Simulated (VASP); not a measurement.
# SrMg6Ni (Amm2) in VASP: notebook

Runs on SrMg6Ni. Level: PBE. Tasks: single point.

Program: VASP 6.6.1. These are calculated values, not measurements. Logs are shortened: lines on timing, memory, paths and dates and some standing lists are left out, and cuts for length are marked.

### 1 The cell of the first run

The structure is orthorhombic, space group Amm2 (No. 38). The conventional cell has a = 4.573 Å, b = 6.379 Å, c = 14.517 Å, α = 90.00°, β = 90.00°, γ = 90.00°. Within 4.6 Å of Sr (site symmetry mm2) lie 14 Mg at 3.34 to 4.60 Å and 2 Ni at 3.45 Å and 2 Sr at 4.57 Å. Ni (site symmetry mm2) has 8 Mg at 2.78 to 3.45 Å and 2 Sr at 3.45 Å within 3.7 Å. Within 4.2 Å of Mg (site symmetry mm2) lie 8 Mg at 3.04 to 3.44 Å and 2 Sr at 3.42 Å and 2 Ni at 4.14 Å. Mg (site symmetry m) has 2 Ni at 2.79 Å and 7 Mg at 2.96 to 3.44 Å and 1 Sr at 3.34 Å within 3.7 Å. Mg (site symmetry mm2) has 10 Mg at 3.29 to 4.02 Å and 2 Ni at 3.45 Å and 4 Sr at 4.12 Å within 4.3 Å. Mg (site symmetry m) has 1 Ni at 2.78 Å and 6 Mg at 2.96 to 3.24 Å and 2 Sr at 3.68 Å within 3.7 Å.

### 2 Single point, PBE, collinear spin, ferromagnetic start

The input, INCAR:

```
SYSTEM = SrMg6Ni
PREC = Accurate ; ENCUT = 520
EDIFF = 1E-6 ; ISMEAR = -1
SIGMA = 0.05 ; LREAL = .FALSE.
LASPH = .TRUE. ; NELM = 150
ALGO = Normal ; ISIF = 2
LWAVE = .FALSE. ; LCHARG = .TRUE.
ISPIN = 2 ; MAGMOM = 0 1 0 0 0 0 0 0
LORBIT = 11 ; LMAXMIX = 4
GGA = PE ; LELF = .TRUE.
LVHAR = .TRUE. ; NBANDS = 30
```

The input, KPOINTS:

```
regular mesh
0
G
  6 5 5
  0 0 0
```

The input, POSCAR:

```
SrMg6Ni
1.0
    4.5732163725      0.0000000000      0.0000000000
    0.0000000000      3.1895273408      7.2584177210
    0.0000000000     -3.1895273408      7.2584177210
Sr Ni Mg
1 1 6
Direct
    0.5000000000      0.7182430000      0.7182430000
    0.0000000000      0.8957990000      0.8957990000
    0.5000000000      0.1335570000      0.1335570000
    0.5000000000      0.1652130000      0.6793490000
    0.5000000000      0.6793490000      0.1652130000
    0.0000000000      0.3051920000      0.3051920000
    0.0000000000      0.3049440000      0.7977040000
    0.0000000000      0.7977040000      0.3049440000
```

Potentials or basis: VASP PAW PBE potentials, release 64 (Sr_sv, Ni, Mg).

Run with:

```console
$ cat potpaw_PBE.64/Sr_sv/POTCAR potpaw_PBE.64/Ni/POTCAR potpaw_PBE.64/Mg/POTCAR > POTCAR
$ mpirun -np 1 vasp_std > vasp.out
```

OUTCAR:

```text
SYSTEM = SrMg6Ni
   PREC = Accurate
   ENCUT = 520
   EDIFF = 1E-6
   ISMEAR = -1
   LREAL = .FALSE.
   LASPH = .TRUE.
   NELM = 150
   ISIF = 2
   ISPIN = 2
   LORBIT = 11
   GGA = PE

 ion  position               nearest neighbor table
   1  0.500  0.718  0.718-   4 3.34   5 3.34   3 3.42   3 3.42   2 3.45   2 3.45   8 3.68   7 3.68
                             7 3.68   8 3.68   6 4.12   6 4.12   6 4.12   6 4.12
   2  0.000  0.896  0.896-   7 2.78   8 2.78   4 2.79   5 2.79   4 2.79   5 2.79   1 3.45   1 3.45

   3  0.500  0.134  0.134-   7 3.04   8 3.04   7 3.04   8 3.04   6 3.38   6 3.38   1 3.42   1 3.42
                             4 3.44   5 3.44
   4  0.500  0.165  0.679-   2 2.79   2 2.79   7 2.96   7 2.96   5 3.10   5 3.28   6 3.29   6 3.29
                             1 3.34   3 3.44
   5  0.500  0.679  0.165-   2 2.79   2 2.79   8 2.96   8 2.96   4 3.10   4 3.28   6 3.29   6 3.29
                             1 3.34   3 3.44
   6  0.000  0.305  0.305-   4 3.29   5 3.29   4 3.29   5 3.29   3 3.38   3 3.38   1 4.12   1 4.12
                             1 4.12   1 4.12
   7  0.000  0.305  0.798-   2 2.78   4 2.96   4 2.96   3 3.04   3 3.04   8 3.14   8 3.24   1 3.68
                             1 3.68
   8  0.000  0.798  0.305-   2 2.78   5 2.96   5 2.96   3 3.04   3 3.04   7 3.14   7 3.24   1 3.68
                             1 3.68

  LATTYP: Found a base centered orthorhombic cell.
 ALAT       =     6.3790546816
 B/A-ratio  =     2.2757032455
 C/A-ratio  =     0.7169112981

  Lattice vectors:

 A1 = (   0.0000000000,   3.1895273408,  -7.2584177210)
 A2 = (   0.0000000000,   3.1895273408,   7.2584177210)
 A3 = (   4.5732163725,   0.0000000000,   0.0000000000)

Analysis of symmetry for initial positions (statically):
=====================================================================
 Subroutine PRICEL returns:
 Original cell was already a primitive cell.

 Routine SETGRP: Setting up the symmetry group for a
 base centered orthorhombic supercell.

 Subroutine GETGRP returns: Found  4 space group operations
 (whereof  4 operations were pure point group operations)
 out of a pool of  8 trial point group operations.

The static configuration has the point symmetry C_2v.

Analysis of symmetry for dynamics (positions and initial velocities):
=====================================================================
 Subroutine PRICEL returns:
 Original cell was already a primitive cell.

 Routine SETGRP: Setting up the symmetry group for a
 base centered orthorhombic supercell.

 Subroutine GETGRP returns: Found  4 space group operations
 (whereof  4 operations were pure point group operations)
 out of a pool of  8 trial point group operations.

The dynamic configuration has the point symmetry C_2v.

Analysis of structural, dynamic, and magnetic symmetry:
=====================================================================
 Subroutine PRICEL returns:
 Original cell was already a primitive cell.

 Routine SETGRP: Setting up the symmetry group for a
 base centered orthorhombic supercell.

 Subroutine GETGRP returns: Found  4 space group operations
 (whereof  4 operations were pure point group operations)
 out of a pool of  8 trial point group operations.

The overall configuration has the point symmetry C_2v.

 Subroutine INISYM returns: Found  4 space group operations
 (whereof  4 operations are pure point group operations),
 and found     1 'primitive' translations

----------------------------------------------------------------------------------------

                                     Primitive cell

  volume of cell :     211.7483

  direct lattice vectors                    reciprocal lattice vectors
     4.573216373  0.000000000  0.000000000     0.218664484  0.000000000  0.000000000
     0.000000000  3.189527341  7.258417721     0.000000000  0.156763039  0.068885537
     0.000000000 -3.189527341  7.258417721     0.000000000 -0.156763039  0.068885537

  length of vectors
     4.573216373  7.928285595  7.928285595     0.218664484  0.171230452  0.171230452

  position of ions in fractional coordinates (direct lattice)
     0.500000000  0.718243000  0.718243000
     0.000000000  0.895799000  0.895799000
     0.500000000  0.133557000  0.133557000
     0.500000000  0.165213000  0.679349000
[... 76 lines left out ...]
   NGXF,Y,Z  is equivalent  to a cutoff of  26.17, 25.16, 25.16 a.u.
 SYSTEM =  SrMg6Ni
   PREC   = accura    normal or accurate (medium, high low for compatibility)
   ISTART =      0    job   : 0-new  1-cont  2-samecut
   ICHARG =      2    charge: 1-file 2-atom 10-const
   ISPIN  =      2    spin polarized calculation?
   LNONCOLLINEAR =      F non collinear calculations
   LSORBIT =      F    spin-orbit coupling
   LASPH  =      T    aspherical Exc in radial PAW
   ENCUT  =  520.0 eV  38.22 Ry    6.18 a.u.   8.50 14.74 14.74*2*pi/ulx,y,z
   NELM   =    150;   NELMIN=  2; NELMDL= -5     # of ELM steps
   EDIFF  = 0.1E-05   stopping-criterion for ELM
   LREAL  =      F    real-space projection
   EDIFFG = 0.1E-04   stopping-criterion for IOM
   NSW    =      0    number of steps for IOM
   IBRION =     -1    ionic relax: 0-MD 1-quasi-New 2-CG
   NFREE  =      0    steps in history (QN), initial steepest desc. (CG)
   ISIF   =      2    stress and relaxation
   ISYM   =      2    0-nonsym 1-usesym 2-fastsym
   POTIM  = 0.5000    time-step for ionic-motion
   TEBEG  =    0.0;   TEEND  =   0.0 temperature during run
   PSTRESS=    0.0 pullay stress
   NELECT =      32.0000    total number of electrons
   NUPDOWN=      -1.0000    fix difference up-down
   EMIN   =  10.00;   EMAX   =-10.00  energy-range for DOS
   EFERMI =   0.00;   METHOD = LEGACY
   ISMEAR =    -1;   SIGMA  =   0.05  broadening in eV -4-tet -1-fermi 0-gaus
   EFERMI_NEDOS =   21; number of points for ismear=-14 and -15
   IALGO  =     38    algorithm
   IMIX   =      4    mixing-type and parameters
     AMIX     =   0.40;   BMIX     =  1.00
     AMIX_MAG =   1.60;   BMIX_MAG =  1.00
  volume/ion in A,a.u.               =      26.47       178.62
  Fermi-wavevector in a.u.,A,eV,Ry     =   0.872003  1.647847 10.345732  0.760390
  Thomas-Fermi vector in A             =   1.991191
   LORBIT       =     11    0 simple, 1 ext, 2 COOP (PROOUT), +10 PAW based schemes
   GGA     = PE    functional components
   LHFCALC =     F    Hartree Fock is set to
   AEXX    =    0.0000 exact exchange contribution
   IVDW    =     0    specifies the selected vdW correction
   LEPSILON=     F    determine dielectric tensor
   LRPA    =     F    only Hartree local field effects (RPA)
 spin polarized calculation
  energy-cutoff  :      520.00
  volume of cell :      211.75
 maximum number of plane-waves:      5724
 NGX is ok and might be reduce to    36

 number of electron      32.0000004 magnetization      -0.0000643

 number of electron      32.0000004 magnetization       0.0001623

 Free energy of the ion-electron system (eV)
  ---------------------------------------------------
  ext. energy  EPLUGINS =         0.00000000
  ---------------------------------------------------
  free energy    TOTEN  =       -15.55522376 eV

  energy without entropy =      -15.52292319  energy(sigma->0) =      -15.53907348

 E-fermi :   2.1633     XC(G=0):  -8.3388

 val. band max:        2.1174762850   @ k =   0.5000   0.4000   0.2000
 cond. band min:       2.1678573745   @ k =   0.5000   0.0000   0.0000
 fundamental gap:      0.0503810895
 Fermi energy:         2.1632765474

 spin component 1

 k-point     1 :       0.0000    0.0000    0.0000
  band No.  band energies     occupation
      1     -33.5928      1.00000
      2     -15.6618      1.00000
      3     -15.6012      1.00000
      4     -15.5720      1.00000
      5      -3.9325      1.00000
      6      -1.1820      1.00000
[... 733 lines left out ...]
     27       6.4438      0.00000
     28       7.0725      0.00000

 [... further k-points ...]

 spin component 2

 k-point     1 :       0.0000    0.0000    0.0000
  band No.  band energies     occupation
      1     -33.5928      1.00000
      2     -15.6618      1.00000
      3     -15.6012      1.00000
      4     -15.5720      1.00000
      5      -3.9325      1.00000
      6      -1.1820      1.00000
[... 733 lines left out ...]
     27       6.4438      0.00000
     28       7.0725      0.00000

 [... further k-points ...]

 [bands above 28 left out]

------------------------ aborting loop because EDIFF is reached ----------------------------------------

  FORCE on cell =-STRESS in cart. coord.  units (eV):
  Direction    XX          YY          ZZ          XY          YZ          ZX
  --------------------------------------------------------------------------------------
  -------------------------------------------------------------------------------------
  Total       -2.2987554     -2.4531838     -2.7038684      0.0000000      0.0000000      0.0000000
  in kB      -17.3933533    -18.5618233    -20.4586087      0.0000000      0.0000000      0.0000000
  external PRESSURE =     -18.8045951 kB  Pullay stress =       0.0000000 kB

 VOLUME and BASIS-vectors are now :
 -----------------------------------------------------------------------------
  energy-cutoff  :      520.00
  volume of cell :      211.75
      direct lattice vectors                 reciprocal lattice vectors
     4.573216373  0.000000000  0.000000000     0.218664484  0.000000000  0.000000000
     0.000000000  3.189527341  7.258417721     0.000000000  0.156763039  0.068885537
     0.000000000 -3.189527341  7.258417721     0.000000000 -0.156763039  0.068885537

 POSITION                                       TOTAL-FORCE (eV/Angst)
 -----------------------------------------------------------------------------------
      2.28661      0.00000     10.42662         0.000000      0.000000      0.023112
      0.00000      0.00000     13.00417         0.000000      0.000000      0.148940
      2.28661      0.00000      1.93882         0.000000      0.000000     -0.053504
      2.28661     -1.63985      6.13018         0.000000     -0.130736      0.006828
      2.28661      1.63985      6.13018         0.000000      0.130736      0.006828
      0.00000      0.00000      4.43042         0.000000      0.000000      0.046305
      0.00000     -1.57167      8.00348         0.000000     -0.024464     -0.089255
      0.00000      1.57167      8.00348         0.000000      0.024464     -0.089255
 -----------------------------------------------------------------------------------
    total drift:                                0.000000      0.000000      0.000307

  FREE ENERGIE OF THE ION-ELECTRON SYSTEM (eV)
  ---------------------------------------------------
  free  energy   TOTEN  =       -15.5552237628 eV

  energy  without entropy=      -15.5229231930  energy(sigma->0) =      -15.53907348

 total charge

# of ion       s       p       d       tot
------------------------------------------
    1        2.031   5.754   0.189   7.974
    2        0.443   0.220   8.394   9.057
    3        0.242   0.110   0.008   0.360
    4        0.223   0.119   0.013   0.355
    5        0.223   0.119   0.013   0.355
    6        0.197   0.089   0.007   0.293
    7        0.231   0.117   0.011   0.358
    8        0.231   0.117   0.011   0.358
--------------------------------------------------
tot          3.822   6.645   8.644  19.111

 magnetization (x)

# of ion       s       p       d       tot
------------------------------------------
    1       -0.000  -0.000  -0.000  -0.000
    2        0.000   0.000   0.000   0.000
    3        0.000   0.000   0.000   0.000
    4       -0.000  -0.000  -0.000  -0.000
    5       -0.000  -0.000  -0.000  -0.000
    6       -0.000  -0.000  -0.000  -0.000
    7        0.000  -0.000  -0.000   0.000
    8        0.000  -0.000  -0.000   0.000
--------------------------------------------------
tot          0.000  -0.000   0.000   0.000
```

Wall time 17 min (1 thread of Intel Xeon 8481C, shared host); peak memory 0.69 GiB.

Results:

| Property | Result |
| --- | --- |
| Free energy | -15.5552 eV |
| Pressure | -1.9 GPa |
| Largest force | 0.149 eV/Å |
| Band gap on the k mesh | zero (filled and empty bands overlap) |
| Net moment | 0.00 μB per cell |
| Valence electrons inside the program's atomic spheres | Sr 7.97; Ni 9.06; Mg 0.36, 0.35, 0.29 (each value once) |

Forces in eV/Å, atoms in the order of the input:
```
Sr   0.000  0.000  0.023
Ni   0.000  0.000  0.149
Mg   0.000  0.000 -0.054
Mg   0.000 -0.131  0.007
Mg   0.000  0.131  0.007
Mg   0.000  0.000  0.046
Mg   0.000 -0.024 -0.089
Mg   0.000  0.024 -0.089
```

Levels at points of the mesh, in eV from the Fermi level:
Spin up:
| k point | band 12 | band 13 | band 14 | band 15 | band 16 | band 17 | band 18 | band 19 | band 20 | band 21 |
| --- | --- | --- | --- | --- | --- | --- | --- | --- | --- | --- |
| (0.00, 0.00, 0.00) | -1.13 | -1.03 | -0.91 | -0.54 | -0.46 | 0.56 | 1.53 | 2.16 | 2.52 | 2.95 |
| (0.50, 0.00, 0.00) | -1.22 | -1.03 | -0.92 | -0.59 | -0.35 | -0.11 | -0.08 | 0.00 | 0.27 | 1.32 |
Spin down:
| k point | band 13 | band 14 | band 15 | band 16 | band 17 | band 18 | band 19 | band 20 |
| --- | --- | --- | --- | --- | --- | --- | --- | --- |
| (0.00, 0.00, 0.00) | -1.03 | -0.91 | -0.54 | -0.46 | 0.56 | 1.53 | 2.16 | 2.52 |
| (0.50, 0.00, 0.00) | -1.03 | -0.92 | -0.59 | -0.35 | -0.11 | -0.08 | 0.00 | 0.27 |

Caveat: the moments typed at the start vanished in this run.

### 3 Single point, PBE, collinear spin, ferromagnetic start

This run uses another cell than the first one, of 25.47 Å³/atom.

The input, INCAR:

```
ALGO = Normal ; EDIFF = 1E-7
ENCUT = 520 ; GGA = PE
ISIF = 2 ; ISMEAR = -1
ISPIN = 2 ; LASPH = True
LCHARG = False ; LMAXMIX = 4
LORBIT = 11 ; LREAL = False
LWAVE = False ; MAGMOM = 0 1 0 0 0 0 0 0
NBANDS = 30 ; NELM = 150
PREC = Accurate ; SIGMA = 0.05
```

The input, KPOINTS:

```
k-points
0
Gamma
  6 5 5
```

Changes to POSCAR since step 2:

```diff
@@ -2,5 +2,5 @@
 1.0
-    4.5732163725      0.0000000000      0.0000000000
-    0.0000000000      3.1895273408      7.2584177210
-    0.0000000000     -3.1895273408      7.2584177210
+    4.5149524948      0.0000000000      0.0000000000
+    0.0000000000      3.1488919945      7.1659437316
+    0.0000000000     -3.1488919945      7.1659437316
 Sr Ni Mg
```

Potentials or basis: VASP PAW PBE potentials, release 64 (Sr_sv, Ni, Mg).

Run with:

```console
$ cat potpaw_PBE.64/Sr_sv/POTCAR potpaw_PBE.64/Ni/POTCAR potpaw_PBE.64/Mg/POTCAR > POTCAR
$ mpirun -np 1 vasp_std > vasp.out
```

Run time: 19 min. Hardware: 1 thread of Intel Xeon 8481C, shared host; peak memory 0.67 GiB.

The run converged. Its results:

| Quantity | Value |
| --- | --- |
| Free energy | -15.6224 eV |
| Pressure | -0.8 GPa |
| Largest force | 0.075 eV/Å |
| Band gap on the k mesh | zero (filled and empty bands overlap) |
| Net moment | 0.00 μB per cell |
| Valence electrons inside the program's atomic spheres | Sr 7.99; Ni 9.09; Mg 0.37, 0.36, 0.30 (each value once) |

Forces in eV/Å, atoms in the order of the input:
```
Sr   0.000  0.000  0.013
Ni   0.000  0.000  0.071
Mg   0.000  0.000 -0.023
Mg   0.000 -0.074  0.009
Mg   0.000  0.074  0.009
Mg   0.000  0.000  0.026
Mg   0.000  0.019 -0.052
Mg   0.000 -0.019 -0.052
```

Stress tensor (GPa, compression positive):
```
-0.52  0.00  0.00
 0.00 -0.76  0.00
 0.00  0.00 -1.05
```

Levels at points of the mesh, in eV from the Fermi level:
Spin up:
| k point | band 12 | band 13 | band 14 | band 15 | band 16 | band 17 | band 18 | band 19 | band 20 | band 21 |
| --- | --- | --- | --- | --- | --- | --- | --- | --- | --- | --- |
| (0.00, 0.00, 0.00) | -1.19 | -1.09 | -0.94 | -0.55 | -0.47 | 0.58 | 1.58 | 2.20 | 2.59 | 3.03 |
| (0.50, 0.00, 0.00) | -1.25 | -1.05 | -0.96 | -0.62 | -0.38 | -0.10 | -0.09 | 0.00 | 0.29 | 1.38 |
Spin down:
| k point | band 14 | band 15 | band 16 | band 17 | band 18 | band 19 |
| --- | --- | --- | --- | --- | --- | --- |
| (0.00, 0.00, 0.00) | -0.94 | -0.55 | -0.47 | 0.58 | 1.58 | 2.20 |
| (0.50, 0.00, 0.00) | -0.96 | -0.62 | -0.38 | -0.10 | -0.09 | 0.00 |

Caveat: the moments typed at the start vanished in this run.

The gap in the log of VASP goes by the Fermi energy; the results here count the filled bands.